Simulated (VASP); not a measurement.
# CsOsC3N3 (Fm-3m) in VASP: a series of runs

The runs below take CsOsC3N3 through single point, with r2SCAN, PBE.

Everything below comes from runs of VASP 6.6.1. Logs are shortened: lines on timing, memory, paths and dates and some standing lists are left out, and cuts for length are marked.

## (1) The cell of the first run

The structure is cubic, space group Fm-3m (No. 225). Conventional cell: a = 10.447 Å, b = 10.447 Å, c = 10.447 Å, α = 90.00°, β = 90.00°, γ = 90.00°. Cs (site symmetry -43m) has 12 C at 3.74 Å and 12 N at 3.74 Å and 8 Os at 4.52 Å within 4.9 Å. Within 2.7 Å of Os (site symmetry m-3m) lie 6 C at 2.03 Å. Os (site symmetry m-3m) has 6 N at 2.01 Å within 2.7 Å. C (site symmetry 4mm) has 1 N at 1.18 Å within 1.6 Å. Within 1.6 Å of N (site symmetry 4mm) lie 1 C at 1.18 Å.

## (2) Single point, r2SCAN

The input, POSCAR:

```
CsOsC3N3
1.0
    0.0000000000      5.2237486818      5.2237486818
    5.2237486818      0.0000000000      5.2237486818
    5.2237486818      5.2237486818      0.0000000000
Cs Os C N
2 2 6 6
Direct
    0.2500000000      0.2500000000      0.2500000000
    0.7500000000      0.7500000000      0.7500000000
    0.0000000000      0.0000000000      0.0000000000
    0.5000000000      0.5000000000      0.5000000000
    0.8056236620      0.1943763380      0.1943763380
    0.1943763380      0.8056236620      0.1943763380
    0.1943763380      0.1943763380      0.8056236620
    0.1943763380      0.8056236620      0.8056236620
    0.8056236620      0.1943763380      0.8056236620
    0.8056236620      0.8056236620      0.1943763380
    0.6925683802      0.3074316198      0.3074316198
    0.3074316198      0.6925683802      0.3074316198
    0.3074316198      0.3074316198      0.6925683802
    0.3074316198      0.6925683802      0.6925683802
    0.6925683802      0.3074316198      0.6925683802
    0.6925683802      0.6925683802      0.3074316198
```

The input, INCAR.step1:

```
  ALGO = Normal
  EDIFF = 1E-4
  ENCUT = 520
  GGA = PE
  ISMEAR = 0
  LASPH = True
  LCHARG = False
  LREAL = Auto
  LWAVE = True
  NBANDS = 58
  NELM = 100
  PREC = Accurate
  SIGMA = 0.02
```

The input, INCAR.step2:

```
  ALGO = Normal
  EDIFF = 1E-7
  ENCUT = 520
  ISIF = 2
  ISMEAR = 0
  ISTART = 1
  LASPH = True
  LCHARG = False
  LMIXTAU = True
  LREAL = Auto
  LWAVE = False
  METAGGA = R2SCAN
  NBANDS = 58
  NELM = 100
  PREC = Accurate
  SIGMA = 0.02
```

The input, KPOINTS:

```
k-points
0
Gamma
  6 6 6
```

Potentials or basis: VASP PAW PBE potentials, release 64 (Cs_sv, Os, C, N).

On the command line:

```sh
$ cat potpaw_PBE.64/Cs_sv/POTCAR potpaw_PBE.64/Os/POTCAR potpaw_PBE.64/C/POTCAR potpaw_PBE.64/N/POTCAR > POTCAR
$ cp INCAR.step1 INCAR
$ mpirun -np 1 vasp_std > vasp.out
$ cp INCAR.step2 INCAR
$ mpirun -np 1 vasp_std > vasp.out
```

OUTCAR:

```text
EDIFF = 1E-7
   ENCUT = 520
   ISIF = 2
   ISMEAR = 0
   ISTART = 1
   LASPH = True
   LREAL = Auto
   METAGGA = R2SCAN
   NELM = 100
   PREC = Accurate

 ion  position               nearest neighbor table
   1  0.250  0.250  0.250-
   2  0.750  0.750  0.750-
   3  0.000  0.000  0.000-   5 2.03   6 2.03   7 2.03   8 2.03   9 2.03  10 2.03
   4  0.500  0.500  0.500-  11 2.01  12 2.01  13 2.01  14 2.01  15 2.01  16 2.01
   5  0.806  0.194  0.194-  11 1.18   3 2.03
   6  0.194  0.806  0.194-  12 1.18   3 2.03
   7  0.194  0.194  0.806-  13 1.18   3 2.03
   8  0.194  0.806  0.806-  14 1.18   3 2.03
   9  0.806  0.194  0.806-  15 1.18   3 2.03
  10  0.806  0.806  0.194-  16 1.18   3 2.03
  11  0.693  0.307  0.307-   5 1.18   4 2.01
  12  0.307  0.693  0.307-   6 1.18   4 2.01
  13  0.307  0.307  0.693-   7 1.18   4 2.01
  14  0.307  0.693  0.693-   8 1.18   4 2.01
  15  0.693  0.307  0.693-   9 1.18   4 2.01
  16  0.693  0.693  0.307-  10 1.18   4 2.01

  LATTYP: Found a face centered cubic cell.
 ALAT       =    10.4474973636

  Lattice vectors:

 A1 = (   0.0000000000,   5.2237486818,   5.2237486818)
 A2 = (   5.2237486818,   0.0000000000,   5.2237486818)
 A3 = (   5.2237486818,   5.2237486818,   0.0000000000)

Analysis of symmetry for initial positions (statically):
=====================================================================
 Subroutine PRICEL returns:
 Original cell was already a primitive cell.

 Routine SETGRP: Setting up the symmetry group for a
 face centered cubic supercell.

 Subroutine GETGRP returns: Found 48 space group operations
 (whereof 48 operations were pure point group operations)
 out of a pool of 48 trial point group operations.

The static configuration has the point symmetry O_h .

Analysis of symmetry for dynamics (positions and initial velocities):
=====================================================================
 Subroutine PRICEL returns:
 Original cell was already a primitive cell.

 Routine SETGRP: Setting up the symmetry group for a
 face centered cubic supercell.

 Subroutine GETGRP returns: Found 48 space group operations
 (whereof 48 operations were pure point group operations)
 out of a pool of 48 trial point group operations.

The dynamic configuration has the point symmetry O_h .

 Subroutine INISYM returns: Found 48 space group operations
 (whereof 48 operations are pure point group operations),
 and found     1 'primitive' translations

[... 118 lines left out ...]
   NFREE  =      0    steps in history (QN), initial steepest desc. (CG)
   ISIF   =      2    stress and relaxation
   ISYM   =      2    0-nonsym 1-usesym 2-fastsym
   POTIM  = 0.5000    time-step for ionic-motion
   TEBEG  =    0.0;   TEEND  =   0.0 temperature during run
   PSTRESS=    0.0 pullay stress
   NELECT =      88.0000    total number of electrons
   NUPDOWN=      -1.0000    fix difference up-down
   EMIN   =  10.00;   EMAX   =-10.00  energy-range for DOS
   EFERMI =   0.00;   METHOD = LEGACY
   ISMEAR =     0;   SIGMA  =   0.02  broadening in eV -4-tet -1-fermi 0-gaus
   EFERMI_NEDOS =   21; number of points for ismear=-14 and -15
   IALGO  =     38    algorithm
   IMIX   =      4    mixing-type and parameters
     AMIX     =   0.40;   BMIX     =  1.00
     AMIX_MAG =   1.60;   BMIX_MAG =  1.00
  volume/ion in A,a.u.               =      17.82       120.24
  Fermi-wavevector in a.u.,A,eV,Ry     =   1.106395  2.090783 16.655019  1.224109
  Thomas-Fermi vector in A             =   2.242895
   LORBIT       =      0    0 simple, 1 ext, 2 COOP (PROOUT), +10 PAW based schemes
   METAGGA = R2SCAN    functional components
   LHFCALC =     F    Hartree Fock is set to
   AEXX    =    0.0000 exact exchange contribution
   IVDW    =     0    specifies the selected vdW correction
   LEPSILON=     F    determine dielectric tensor
   LRPA    =     F    only Hartree local field effects (RPA)
 non-spin polarized calculation
 Gauss-broadening in eV      SIGMA  =   0.02
  energy-cutoff  :      520.00
  volume of cell :      285.09
 maximum number of plane-waves:      7727
   NGX = 27   NGY = 27   NGZ = 27

 number of electron      87.9999996 magnetization

 Free energy of the ion-electron system (eV)
  ---------------------------------------------------
  ext. energy  EPLUGINS =         0.00000000
  ---------------------------------------------------
  free energy    TOTEN  =      -273.94780552 eV

  energy without entropy =     -273.94780552  energy(sigma->0) =     -273.94780552

 E-fermi :   2.4679     XC(G=0):  -9.3556

 val. band max:        2.3254387696   @ k =   0.0000   0.0000   0.0000
 cond. band min:       5.0459336560   @ k =   0.1667   0.1667   0.0000
 fundamental gap:      2.7204948864
 Fermi energy:         2.4679485383

 k-point     1 :       0.0000    0.0000    0.0000
  band No.  band energies     occupation
      1     -20.6138      2.00000
      2     -20.5920      2.00000
      3     -17.8099      2.00000
      4     -17.4758      2.00000
      5     -17.4758      2.00000
      6     -17.4724      2.00000
[... 933 lines left out ...]
     55       7.0916      0.00000
     56       7.0967      0.00000
 [bands above 56 left out]

------------------------ aborting loop because EDIFF is reached ----------------------------------------

  FORCE on cell =-STRESS in cart. coord.  units (eV):
  Direction    XX          YY          ZZ          XY          YZ          ZX
  --------------------------------------------------------------------------------------
  -------------------------------------------------------------------------------------
  Total       -2.4000019     -2.4000019     -2.4000019     -0.0000000     -0.0000000      0.0000000
  in kB      -13.4879315    -13.4879315    -13.4879315     -0.0000000     -0.0000000      0.0000000
  external PRESSURE =     -13.4879315 kB  Pullay stress =       0.0000000 kB

 VOLUME and BASIS-vectors are now :
 -----------------------------------------------------------------------------
  energy-cutoff  :      520.00
  volume of cell :      285.09
      direct lattice vectors                 reciprocal lattice vectors
     0.000000000  5.223748682  5.223748682    -0.095716703  0.095716703  0.095716703
     5.223748682  0.000000000  5.223748682     0.095716703 -0.095716703  0.095716703
     5.223748682  5.223748682  0.000000000     0.095716703  0.095716703 -0.095716703

 POSITION                                       TOTAL-FORCE (eV/Angst)
 -----------------------------------------------------------------------------------
      2.61187      2.61187      2.61187         0.000000     -0.000000      0.000000
      7.83562      7.83562      7.83562         0.000000     -0.000000      0.000000
      0.00000      0.00000      0.00000         0.000000     -0.000000      0.000000
      5.22375      5.22375      5.22375         0.000000     -0.000000      0.000000
      2.03075      5.22375      5.22375         0.439282     -0.000000      0.000000
      5.22375      2.03075      5.22375         0.000000      0.439282      0.000000
[... 8 lines left out ...]
      5.22375      7.23561      5.22375         0.000000      0.568179      0.000000
      5.22375      5.22375      7.23561         0.000000     -0.000000      0.568179
 -----------------------------------------------------------------------------------
    total drift:                                0.000000      0.000000      0.000000

  FREE ENERGIE OF THE ION-ELECTRON SYSTEM (eV)
  ---------------------------------------------------
  free  energy   TOTEN  =      -273.9478055232 eV

  energy  without entropy=     -273.9478055232  energy(sigma->0) =     -273.94780552
```

OUTCAR.step1:

```text
EDIFF = 1E-4
   ENCUT = 520
   GGA = PE
   ISMEAR = 0
[... 1202 lines left out ...]
      2.03075      5.22375      5.22375        -0.193595     -0.000000     -0.000000
      5.22375      2.03075      5.22375        -0.000000     -0.193595     -0.000000
[... 8 lines left out ...]
      5.22375      7.23561      5.22375        -0.000000     -0.148904     -0.000000
      5.22375      5.22375      7.23561        -0.000000     -0.000000     -0.148904
 -----------------------------------------------------------------------------------
    total drift:                                0.000000      0.000000      0.000000

  FREE ENERGIE OF THE ION-ELECTRON SYSTEM (eV)
  ---------------------------------------------------
  free  energy   TOTEN  =      -131.7911155100 eV

  energy  without entropy=     -131.7911155100  energy(sigma->0) =     -131.79111551
```

OSZICAR.step1:

```text
N       E                     dE             d eps       ncg     rms          rms(c)
DAV:   1     0.574127747142E+03    0.57413E+03   -0.41141E+04  1864   0.135E+03
DAV:   2    -0.831793997001E+02   -0.65731E+03   -0.63650E+03  2364   0.333E+02
DAV:   3    -0.146192994484E+03   -0.63014E+02   -0.62331E+02  2344   0.103E+02
DAV:   4    -0.147908813371E+03   -0.17158E+01   -0.16979E+01  2472   0.197E+01
DAV:   5    -0.147958432917E+03   -0.49620E-01   -0.49435E-01  2384   0.309E+00    0.548E+01
DAV:   6    -0.135092948751E+03    0.12865E+02   -0.83538E+01  2784   0.387E+01    0.157E+01
DAV:   7    -0.132165000660E+03    0.29279E+01   -0.21528E+01  2810   0.247E+01    0.177E+01
DAV:   8    -0.132021687808E+03    0.14331E+00   -0.34539E+00  2640   0.746E+00    0.653E+00
DAV:   9    -0.131795825881E+03    0.22586E+00   -0.12107E+00  2714   0.503E+00    0.962E-01
DAV:  10    -0.131792001132E+03    0.38247E-02   -0.93820E-02  2286   0.128E+00    0.651E-01
DAV:  11    -0.131790523022E+03    0.14781E-02   -0.20536E-02  2468   0.640E-01    0.242E-01
DAV:  12    -0.131791176487E+03   -0.65347E-03   -0.46176E-03  2500   0.287E-01    0.161E-01
DAV:  13    -0.131791115510E+03    0.60977E-04   -0.79080E-04  2280   0.145E-01
   1 F= -.13179112E+03 E0= -.13179112E+03  d E =-.410766E-33
```

Run time: 14 min. Hardware: 1 thread of Intel Xeon 6975P-C (Granite Rapids), shared host; peak memory 0.56 GiB.

What came out:

| Property | Result |
| --- | --- |
| Free energy | -273.9478 eV |
| Pressure | -1.3 GPa |
| Largest force | 0.568 eV/Å |
| Band gap on the k mesh | 2.72 eV (least direct gap 2.74 eV) |

Forces on the atoms (eV/Å):
```
Cs   0.000  0.000  0.000
Cs   0.000  0.000  0.000
Os   0.000  0.000  0.000
Os   0.000  0.000  0.000
C    0.439  0.000  0.000
C    0.000  0.439  0.000
C    0.000  0.000  0.439
C   -0.439  0.000  0.000
C    0.000 -0.439  0.000
C    0.000  0.000 -0.439
N   -0.568  0.000  0.000
N    0.000 -0.568  0.000
N    0.000  0.000 -0.568
N    0.568  0.000  0.000
N    0.000  0.568  0.000
N    0.000  0.000  0.568
```

Levels at points of the mesh, in eV from the valence-band top:
| k point | band 40 | band 41 | band 42 | band 43 | band 44 | band 45 | band 46 | band 47 | band 48 | band 49 |
| --- | --- | --- | --- | --- | --- | --- | --- | --- | --- | --- |
| (0.00, 0.00, 0.00) | -3.32 | -3.32 | 0.00 | 0.00 | 0.00 | 2.77 | 2.77 | 2.77 | 3.28 | 3.49 |
| (0.50, 0.00, 0.00) | -2.04 | -2.04 | -1.09 | -1.05 | -1.05 | 3.64 | 3.64 | 4.11 | 4.11 | 4.11 |
| (0.50, 0.50, 0.00) | -1.73 | -1.73 | -0.74 | -0.74 | -0.07 | 2.87 | 3.25 | 3.25 | 3.46 | 3.46 |

Caveat: the PAW data sets were made with another functional, which shifts forces and pressure a little; spin-orbit coupling is left out, which moves the levels of the heavy elements. A k mesh can miss the band edges.

## (3) Single point, PBE, collinear spin

This run uses another cell than the first one, of 16.11 Å³/atom.

The input, INCAR:

```
  ALGO = Normal
  EDIFF = 1E-6
  ENCUT = 520
  GGA = PE
  ISIF = 2
  ISMEAR = 0
  ISPIN = 2
  LASPH = T
  LCHARG = F
  LMAXMIX = 4
  LORBIT = 11
  LREAL = Auto
  LWAVE = F
  MAGMOM = 0 0 1 1 0 0 0 0 0 0 0 0 0 0 0 0
  NBANDS = 62
  NELM = 150
  PREC = Accurate
  SIGMA = 0.1
```

The input, KPOINTS:

```
k-points
0
Gamma
  4 4 4
```

The input, POSCAR:

```
CsOsC3N3
1.0
    0.0000000000      5.0510000000      5.0510000000
    5.0510000000      0.0000000000      5.0510000000
    5.0510000000      5.0510000000      0.0000000000
Cs Os C N
2 2 6 6
Direct
    0.2500000000      0.2500000000      0.2500000000
    0.7500000000      0.7500000000      0.7500000000
    0.0000000000      0.0000000000      0.0000000000
    0.5000000000      0.5000000000      0.5000000000
    0.8123143900      0.1876856100      0.1876856100
    0.1876856100      0.8123143900      0.1876856100
    0.1876856100      0.1876856100      0.8123143900
    0.1876856100      0.8123143900      0.8123143900
    0.8123143900      0.1876856100      0.8123143900
    0.8123143900      0.8123143900      0.1876856100
    0.6964957400      0.3035042600      0.3035042600
    0.3035042600      0.6964957400      0.3035042600
    0.3035042600      0.3035042600      0.6964957400
    0.3035042600      0.6964957400      0.6964957400
    0.6964957400      0.3035042600      0.6964957400
    0.6964957400      0.6964957400      0.3035042600
```

Potentials or basis: VASP PAW PBE potentials, release 64 (Cs_sv, Os, C, N).

On the command line:

```sh
$ cat potpaw_PBE.64/Cs_sv/POTCAR potpaw_PBE.64/Os/POTCAR potpaw_PBE.64/C/POTCAR potpaw_PBE.64/N/POTCAR > POTCAR
$ mpirun -np 1 vasp_std > vasp.out
```

It took 6 min on 1 thread of Intel Xeon 6975P-C (Granite Rapids), shared host; peak memory 0.6 GiB.

It converged, with:

```
Free energy                                           : -130.0842 eV
Pressure                                              : 14.8 GPa
Largest force                                         : 2.248 eV/Å
Band gap on the k mesh                                : 2.33 eV (least direct gap 2.34 eV)
Net moment                                            : 0.00 μB per cell
Valence electrons inside the program's atomic spheres : Cs 6.57; Os 8.89, 7.78; C 2.67; N 3.94
```

Forces on the atoms (eV/Å):
```
Cs   0.000  0.000  0.000
Cs   0.000  0.000  0.000
Os   0.000  0.000  0.000
Os   0.000  0.000  0.000
C    2.248  0.000  0.000
C    0.000  2.248  0.000
C    0.000  0.000  2.248
C   -2.248  0.000  0.000
C    0.000 -2.248  0.000
C    0.000  0.000 -2.248
N    1.092  0.000  0.000
N    0.000  1.092  0.000
N    0.000  0.000  1.092
N   -1.092  0.000  0.000
N    0.000 -1.092  0.000
N    0.000  0.000 -1.092
```

Levels at points of the mesh, in eV from the valence-band top:
Spin up:
```tsv
k point	band 40	band 41	band 42	band 43	band 44	band 45	band 46	band 47	band 48	band 49
(0.00, 0.00, 0.00)	-4.00	-4.00	0.00	0.00	0.00	2.34	2.34	2.34	2.95	3.15
(0.50, 0.00, 0.00)	-2.44	-2.44	-1.24	-1.24	-1.23	3.28	3.28	3.86	3.95	3.95
(0.50, 0.50, 0.00)	-2.03	-2.03	-0.84	-0.84	-0.11	2.48	2.86	2.86	2.96	2.96
```
Spin down:
| k point | band 40 | band 41 | band 42 | band 43 | band 44 | band 45 | band 46 | band 47 | band 48 | band 49 |
| --- | --- | --- | --- | --- | --- | --- | --- | --- | --- | --- |
| (0.00, 0.00, 0.00) | -4.00 | -4.00 | 0.00 | 0.00 | 0.00 | 2.34 | 2.34 | 2.34 | 2.95 | 3.15 |
| (0.50, 0.00, 0.00) | -2.44 | -2.44 | -1.24 | -1.24 | -1.23 | 3.28 | 3.28 | 3.86 | 3.95 | 3.95 |
| (0.50, 0.50, 0.00) | -2.03 | -2.03 | -0.84 | -0.84 | -0.11 | 2.48 | 2.86 | 2.86 | 2.96 | 2.96 |

Caveat: the cell stands under pressure; spin-orbit coupling is left out, which moves the levels of the heavy elements; forces of over 1 eV/Å act on the atoms, so gaps and moduli don't describe the material at rest. A k mesh can miss the band edges.
